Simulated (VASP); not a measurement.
# Rb2ZrH4 (R-3m) in VASP: relaxation of cell and atoms with PBE

Aim: the relaxation of cell and atoms of Rb2ZrH4 with PBE.

Program: VASP 6.6.1. These are calculated values, not measurements. Logs are shortened: lines on timing, memory, paths and dates and some standing lists are left out, and cuts for length are marked.

## 1. The cell of the first run

The structure is trigonal, space group R-3m (No. 166). The conventional cell has a = 6.470 Å, b = 6.470 Å, c = 12.300 Å, α = 90.00°, β = 90.00°, γ = 120.00°. Rb (site symmetry 3m) has 4 H at 2.21 to 2.91 Å within 3.0 Å. Zr (site symmetry -3m) has 6 H at 2.77 Å and 8 Rb at 3.24 to 3.83 Å within 3.9 Å. H (site symmetry 2/m) has 2 Rb at 2.21 Å and 2 Zr at 2.77 Å within 2.9 Å. H (site symmetry -3m) has 8 Rb at 2.91 to 3.92 Å and 6 H at 3.24 Å within 4.0 Å.

The cell was generated, and may not be a known phase.

## 2. Relaxation of cell and atoms, PBE

INCAR

```
PREC = Accurate
ENCUT = 500
EDIFF = 1E-7
ISMEAR = 0
SIGMA = 0.15
LREAL = False
LASPH = True
NELM = 120
ALGO = Normal
ISIF = 3
LWAVE = False
LCHARG = False
GGA = PE
IBRION = 2
NSW = 36
EDIFFG = -0.08
GGA_COMPAT = False
NELMIN = 4
```

KPOINTS

```
regular mesh
0
Gamma
  3 3 3
```

POSCAR

```
Rb2ZrH4
1.0
    3.2350135700      1.8677359500      4.0999414200
   -3.2350135700      1.8677359500      4.0999414200
    0.0000000000     -3.7354719100      4.0999414200
Rb Zr H
2 1 4
Direct
    0.2634065800      0.2634065800      0.2634065800
    0.7365934200      0.7365934200      0.7365934200
    0.0000000000      0.0000000000      0.0000000000
    0.0000000000      0.0000000000      0.5000000000
    0.5000000000      0.0000000000      0.0000000000
    0.0000000000      0.5000000000      0.0000000000
    0.5000000000      0.5000000000      0.5000000000
```

Potentials or basis: VASP PAW PBE potentials, release 64 (Rb_sv, Zr_sv, H).

Run with:

```
cat potpaw_PBE.64/Rb_sv/POTCAR potpaw_PBE.64/Zr_sv/POTCAR potpaw_PBE.64/H/POTCAR > POTCAR
mpirun -np 1 vasp_std > vasp.out
```

OUTCAR:

```text
PREC = Accurate
   ENCUT = 500
   EDIFF = 1E-7
   ISMEAR = 0
   LREAL = False
   LASPH = True
   NELM = 120
   ISIF = 3
   GGA = PE
   IBRION = 2
   NSW = 36
   EDIFFG = -0.08
   NELMIN = 4

 ion  position               nearest neighbor table
   1  0.263  0.263  0.263-   4 2.21   5 2.21   6 2.21   7 2.91   3 3.24   3 3.83   3 3.83   3 3.83
                             2 4.11   2 4.11   2 4.11   2 4.43   2 4.43   2 4.43
   2  0.737  0.737  0.737-   4 2.21   5 2.21   6 2.21   7 2.91   3 3.24   3 3.83   3 3.83   3 3.83
                             1 4.11   1 4.11   1 4.11   1 4.43   1 4.43   1 4.43
   3  0.000  0.000  0.000-   1 3.24   2 3.24   2 3.83   1 3.83   2 3.83   2 3.83   1 3.83   1 3.83

   4  0.000  0.000  0.500-   1 2.21   2 2.21
   5  0.500  0.000  0.000-   1 2.21   2 2.21
   6  0.000  0.500  0.000-   1 2.21   2 2.21
   7  0.500  0.500  0.500-   1 2.91   2 2.91

  LATTYP: Found a trigonal (rhomboedric) cell.
 ALAT       =     5.5464646420
 COS(alpha) =     0.3196228626

  Lattice vectors:

 A1 = (   3.2350135700,   1.8677359500,   4.0999414200)
 A2 = (  -3.2350135700,   1.8677359500,   4.0999414200)
 A3 = (   0.0000000000,  -3.7354719100,   4.0999414200)

Analysis of symmetry for initial positions (statically):
=====================================================================
 Subroutine PRICEL returns:
 Original cell was already a primitive cell.

 Routine SETGRP: Setting up the symmetry group for a
 trigonal (rhombohedral) supercell.

 Subroutine GETGRP returns: Found 12 space group operations
 (whereof 12 operations were pure point group operations)
 out of a pool of 12 trial point group operations.

The static configuration has the point symmetry D_3d.

Analysis of symmetry for dynamics (positions and initial velocities):
=====================================================================
 Subroutine PRICEL returns:
 Original cell was already a primitive cell.

 Routine SETGRP: Setting up the symmetry group for a
 trigonal (rhombohedral) supercell.

 Subroutine GETGRP returns: Found 12 space group operations
 (whereof 12 operations were pure point group operations)
 out of a pool of 12 trial point group operations.

The dynamic configuration has the point symmetry D_3d.

 Subroutine INISYM returns: Found 12 space group operations
 (whereof 12 operations are pure point group operations),
 and found     1 'primitive' translations

----------------------------------------------------------------------------------------

                                     Primitive cell

  volume of cell :     148.6348

  direct lattice vectors                    reciprocal lattice vectors
     3.235013570  1.867735950  4.099941420     0.154558857  0.089234598  0.081301975
    -3.235013570  1.867735950  4.099941420    -0.154558857  0.089234598  0.081301975
     0.000000000 -3.735471910  4.099941420     0.000000000 -0.178469196  0.081301974

  length of vectors
     5.546464642  5.546464642  5.546464643     0.196115438  0.196115438  0.196115438

  position of ions in fractional coordinates (direct lattice)
     0.263406580  0.263406580  0.263406580
     0.736593420  0.736593420  0.736593420
     0.000000000  0.000000000  0.000000000
     0.000000000  0.000000000  0.500000000
     0.500000000  0.000000000  0.000000000
     0.000000000  0.500000000  0.000000000
     0.500000000  0.500000000  0.500000000

  ion indices of the primitive-cell ions
   primitive index   ion index
                 1           1
                 2           2
                 3           3
                 4           4
                 5           5
                 6           6
                 7           7

----------------------------------------------------------------------------------------

 KPOINTS: regular mesh

Automatic generation of k-mesh.
 Grid dimensions read from file:
 generate k-points for:    3    3    3

 Generating k-lattice:

  Cartesian coordinates                     Fractional coordinates (reciprocal lattice)
     0.051519619  0.029744866  0.027100658     0.333333333  0.000000000 -0.000000000
    -0.051519619  0.029744866  0.027100658     0.000000000  0.333333333 -0.000000000
     0.000000000 -0.059489732  0.027100658     0.000000000  0.000000000  0.333333333

  Length of vectors
     0.065371813  0.065371813  0.065371813

  Shift w.r.t. Gamma in fractional coordinates (k-lattice)
     0.000000000  0.000000000  0.000000000

 Subroutine IBZKPT returns following result:
 ===========================================

 Found      6 irreducible k-points:

 Following reciprocal coordinates:
            Coordinates               Weight
  0.000000  0.000000  0.000000      1.000000
  0.333333  0.000000 -0.000000      6.000000
  0.333333  0.333333 -0.000000      6.000000
 -0.333333  0.333333  0.000000      6.000000
  0.333333  0.333333  0.333333      2.000000
 -0.333333  0.333333  0.333333      6.000000
   k-points           NKPTS =      6   k-points in BZ     NKDIM =      6   number of bands    NBANDS=     21
   number of dos      NEDOS =    301   number of ions     NIONS =      7
   total plane-waves  NPLWV =  64000
   dimension x,y,z NGX =    40 NGY =   40 NGZ =   40
   dimension x,y,z NGXF=    80 NGYF=   80 NGZF=   80
   ions per type =               2   1   4
   NGX,Y,Z   is equivalent  to a cutoff of  11.99, 11.99, 11.99 a.u.
   NGXF,Y,Z  is equivalent  to a cutoff of  23.98, 23.98, 23.98 a.u.
 SYSTEM =  unknown system
   PREC   = accura    normal or accurate (medium, high low for compatibility)
   ISTART =      0    job   : 0-new  1-cont  2-samecut
   ICHARG =      2    charge: 1-file 2-atom 10-const
   ISPIN  =      1    spin polarized calculation?
   LNONCOLLINEAR =      F non collinear calculations
   LSORBIT =      F    spin-orbit coupling
   LASPH  =      T    aspherical Exc in radial PAW
   ENCUT  =  500.0 eV  36.75 Ry    6.06 a.u.  10.11 10.11 10.11*2*pi/ulx,y,z
   NELM   =    120;   NELMIN=  4; NELMDL= -5     # of ELM steps
   EDIFF  = 0.1E-06   stopping-criterion for ELM
   LREAL  =      F    real-space projection
   EDIFFG = -.8E-01   stopping-criterion for IOM
   NSW    =     36    number of steps for IOM
   IBRION =      2    ionic relax: 0-MD 1-quasi-New 2-CG
   NFREE  =      1    steps in history (QN), initial steepest desc. (CG)
   ISIF   =      3    stress and relaxation
   ISYM   =      2    0-nonsym 1-usesym 2-fastsym
   POTIM  = 0.5000    time-step for ionic-motion
   TEBEG  =    0.0;   TEEND  =   0.0 temperature during run
   PSTRESS=    0.0 pullay stress
   NELECT =      34.0000    total number of electrons
   NUPDOWN=      -1.0000    fix difference up-down
   EMIN   =  10.00;   EMAX   =-10.00  energy-range for DOS
   EFERMI =   0.00;   METHOD = LEGACY
   ISMEAR =     0;   SIGMA  =   0.15  broadening in eV -4-tet -1-fermi 0-gaus
   EFERMI_NEDOS =   21; number of points for ismear=-14 and -15
   IALGO  =     38    algorithm
   IMIX   =      4    mixing-type and parameters
     AMIX     =   0.40;   BMIX     =  1.00
     AMIX_MAG =   1.60;   BMIX_MAG =  1.00
  volume/ion in A,a.u.               =      21.23       143.29
  Fermi-wavevector in a.u.,A,eV,Ry     =   1.001216  1.892023 13.638927  1.002433
  Thomas-Fermi vector in A             =   2.133623
   LORBIT       =      0    0 simple, 1 ext, 2 COOP (PROOUT), +10 PAW based schemes
   GGA     = PE    functional components
   LHFCALC =     F    Hartree Fock is set to
   AEXX    =    0.0000 exact exchange contribution
   IVDW    =     0    specifies the selected vdW correction
   LEPSILON=     F    determine dielectric tensor
   LRPA    =     F    only Hartree local field effects (RPA)
 conjugate gradient relaxation of ions
 non-spin polarized calculation
 Gauss-broadening in eV      SIGMA  =   0.15
  energy-cutoff  :      500.00
  volume of cell :      148.63
 maximum number of plane-waves:      3813
   NGX = 21   NGY = 21   NGZ = 21

--------------------------------------- Ionic step        1  -------------------------------------------

 number of electron      34.0000004 magnetization

 Free energy of the ion-electron system (eV)
  ---------------------------------------------------
  ext. energy  EPLUGINS =         0.00000000
  ---------------------------------------------------
  free energy    TOTEN  =       -16.25065608 eV

  energy without entropy =      -16.10997400  energy(sigma->0) =      -16.18031504

------------------------ aborting loop because EDIFF is reached ----------------------------------------

  FORCE on cell =-STRESS in cart. coord.  units (eV):
  Direction    XX          YY          ZZ          XY          YZ          ZX
  --------------------------------------------------------------------------------------
  -------------------------------------------------------------------------------------
  Total        4.2262114      4.2262114     -0.4568257      0.0000000      0.0000000      0.0000000
  in kB       45.5555516     45.5555515     -4.9242564      0.0000000      0.0000000      0.0000000
  external PRESSURE =      28.7289489 kB  Pullay stress =       0.0000000 kB
[... 104 lines left out ...]
  FREE ENERGIE OF THE ION-ELECTRON SYSTEM (eV)
  ---------------------------------------------------
  free  energy   TOTEN  =       -17.8292552847 eV

  energy  without entropy=      -17.6635942925  energy(sigma->0) =      -17.74642479

[... ionic steps 4 to 8 ...]

--------------------------------------- Ionic step        9  -------------------------------------------

 number of electron      34.0000002 magnetization

------------------------ aborting loop because EDIFF is reached ----------------------------------------

  FORCE on cell =-STRESS in cart. coord.  units (eV):
  Direction    XX          YY          ZZ          XY          YZ          ZX
  --------------------------------------------------------------------------------------
  -------------------------------------------------------------------------------------
  Total       -0.1503054     -0.1503054      0.2526280     -0.0000000     -0.0000000      0.0000000
  in kB       -1.6023215     -1.6023215      2.6931247     -0.0000000     -0.0000000      0.0000000
  external PRESSURE =      -0.1705061 kB  Pullay stress =       0.0000000 kB
[... 67 lines left out ...]
  energy  without entropy=      -17.9650503983  energy(sigma->0) =      -18.04715114

--------------------------------------- Ionic step       11  -------------------------------------------

 number of electron      34.0000003 magnetization

 Free energy of the ion-electron system (eV)
  ---------------------------------------------------
  ext. energy  EPLUGINS =         0.00000000
  ---------------------------------------------------
  free energy    TOTEN  =       -18.13167923 eV

  energy without entropy =      -17.96705883  energy(sigma->0) =      -18.04936903

 E-fermi :   1.3283     XC(G=0):  -7.8174

 val. band max:        1.3181971820   @ k =   0.3333   0.3333  -0.0000
 cond. band min:       1.3294314802   @ k =  -0.3333   0.3333   0.0000
 fundamental gap:      0.0112342982
 Fermi energy:         1.3283238997

 k-point     1 :       0.0000    0.0000    0.0000
  band No.  band energies     occupation
      1     -49.2560      2.00000
      2     -27.2209      2.00000
      3     -27.2209      2.00000
      4     -27.2160      2.00000
      5     -25.4193      2.00000
      6     -25.3544      2.00000
[... 167 lines left out ...]
  FREE ENERGIE OF THE ION-ELECTRON SYSTEM (eV)
  ---------------------------------------------------
  free  energy   TOTEN  =       -18.1316792339 eV

  energy  without entropy=      -17.9670588309  energy(sigma->0) =      -18.04936903

 reached required accuracy - stopping structural energy minimisation
```

Run time: 5.5 min. Hardware: 1 thread of Intel Xeon (Emerald Rapids), shared host; peak memory 0.25 GiB.

What came out:

| Quantity | Value |
| --- | --- |
| Free energy | -18.1317 eV |
| Relaxed volume | 21.36 Å³/atom |
| Relaxed cell | a = 5.442 Å, b = 5.442 Å, c = 5.442 Å, α = 76.42°, β = 76.42°, γ = 76.42° |
| Space group after relaxing (to 0.1 Å) | R-3m (No. 166) |
| Energy gained by relaxing | 268.7 meV/atom |
| Ionic steps | 11 |
| Pressure after relaxing | 0.0 GPa |
| Largest force after relaxing | 0.058 eV/Å |
| Band gap on the k mesh | zero (bands 17 and 18 overlap by 0.06 eV) |

Forces on the atoms (eV/Å):
```
Rb   0.000  0.000  0.058
Rb   0.000  0.000 -0.058
Zr   0.000  0.000  0.000
H    0.000  0.000  0.000
H    0.000  0.000  0.000
H    0.000  0.000  0.000
H    0.000  0.000  0.000
```

Stress tensor (GPa, compression positive):
```
-0.04  0.00  0.00
 0.00 -0.04  0.00
 0.00  0.00  0.12
```

Step by step:
```tsv
step	energy change (eV)	largest force (eV/Å)	pressure (GPa)	volume (Å³)
1	0.0000	2.9343	2.87	148.63
2	-0.8715	2.0207	0.51	156.92
3	-1.5786	0.7281	-1.88	171.80
4	-1.6270	0.3752	-2.24	176.30
5	-1.8045	0.1059	-1.40	165.33
6	-1.8392	0.1439	-0.77	159.10
7	-1.8393	0.1673	-0.72	158.61
8	-1.8675	0.0382	-0.38	154.35
9	-1.8784	0.0885	-0.02	150.29
10	-1.8786	0.1071	0.04	149.71
11	-1.8810	0.0580	0.02	149.55
```

Final structure:
```
Rb Zr H
1.0
     3.36659    1.94370    3.80905
    -3.36659    1.94370    3.80905
     0.00000   -3.88740    3.80905
Rb Zr H
2 1 4
Direct
  0.30711 0.30711 0.30711
  0.69289 0.69289 0.69289
  0.00000 0.00000 0.00000
  0.00000 0.00000 0.50000
  0.50000 0.00000 0.00000
  0.00000 0.50000 0.00000
  0.50000 0.50000 0.50000
```

Caveat: the k points lie up to 0.40 Å⁻¹ apart in the final cell; the relaxation stopped at a loose force limit of 0.08 eV/Å, so its end isn't a converged minimum.
